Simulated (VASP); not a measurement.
Runs of VASP 6.6.1 on Pt. The structure is that of space group Im-3m (No. 229), or close to it. The cells are those of the table. 

```tsv
cell	gap on the mesh (eV)	pressure (GPa)
a = 2.790 Å, angles 108.8, 108.8, 110.8°, 1 atom	none	-20.5
a = 2.675 Å, angles 109.5°, 1 atom	none	9.0
a = 2.881 Å, angles 109.5°, 1 atom	none	(a)
a = 2.790 Å, angles 110.8, 110.8, 106.8°, 1 atom	none	-20.5
a = 2.721 Å, angles 108.8, 108.8, 110.8°, 1 atom	none	-5.5
```

Alike in all rows: task single point; level PBEsol; potentials or basis VASP PAW PBE potentials, release 64 (Pt); no spin polarisation; k mesh 22 × 22 × 22; cutoff (eV) 500; smearing gaussian 0.15 eV.

Question: Fill in the values left out.

Answer: (a) -31.6.

Caveats: the PAW data sets were made with another functional, which shifts forces and pressure a little; spin-orbit coupling is left out, which moves the levels of the heavy elements; the cell stands under tension (at least some runs); the cell stands under pressure (at least some runs).

A k mesh can miss the band edges, and the runs leave out spin-orbit coupling on Pt.

A gap of «none» marks levels without a gap at the run's occupations.

Time and hardware: 5 timed runs behind this (PBEsol single point) took 19 s to 2.6 min of wall time each (median 71 s), on one MPI rank of Intel Xeon (Emerald Rapids) or Intel Xeon 8481C. Launch command: `mpirun -np 1 vasp_std > vasp.out`. The hosts were shared, so the times are rough.
